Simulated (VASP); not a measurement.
Write the native input for VASP 6.6.1 that does the following.

```yaml
Task: relaxation of cell and atoms
Functional: PBE
Potentials_or_basis: VASP PAW PBE potentials, release 64 (B, N)
Cutoff: 600 eV
k_mesh: 12 × 12 × 12
Occupations: gaussian, width 0.02 eV
Spin: no spin polarisation
Dipole_correction: no
Further_INCAR_settings: ALGO = Normal; EDIFF = 1e-07; IBRION = 2; EDIFFG = -0.002; NSW = 100; ISIF = 3
```

The structure of BN lies in POSCAR:

```
BN
1.0
    0.0000000000      1.8130010000      1.8130010000
    1.8130010000      0.0000000000      1.8130010000
    1.8130010000      1.8130010000      0.0000000000
B N
1 1
Direct
    0.0000000000      0.0000000000      0.0000000000
    0.2500000000      0.2500000000      0.2500000000
```

One way to write it, as run:

INCAR

```
PREC = Accurate
ENCUT = 600
EDIFF = 1E-7
ISMEAR = 0
SIGMA = 0.02
LREAL = False
LASPH = True
NELM = 120
ALGO = Normal
ISIF = 3
LWAVE = False
LCHARG = False
GGA = PE
IBRION = 2
NSW = 100
EDIFFG = -0.002
GGA_COMPAT = False
NELMIN = 4
```

KPOINTS

```
regular mesh
0
Gamma
  12 12 12
```

Potentials or basis: VASP PAW PBE potentials, release 64 (B, N).

Command:

```bash
$ cat potpaw_PBE.64/B/POTCAR potpaw_PBE.64/N/POTCAR > POTCAR
$ mpirun -np 1 vasp_std > vasp.out
```

It gave:

* Relaxed volume: 5.95 Å³/atom
* Relaxed cell: a = 2.563 Å, b = 2.563 Å, c = 2.563 Å, α = 60.00°, β = 60.00°, γ = 60.00°
* Space group after relaxing (to 0.1 Å): F-43m (No. 216)
* Energy gained by relaxing: 0.0 meV/atom
* Ionic steps: 3
* Pressure after relaxing: 0.0 GPa
* Band gap on the k mesh: 4.45 eV (least direct gap 8.78 eV)

It took 23 s on 1 thread of Intel Xeon 8481C (shared host), peak memory 0.12 GiB.
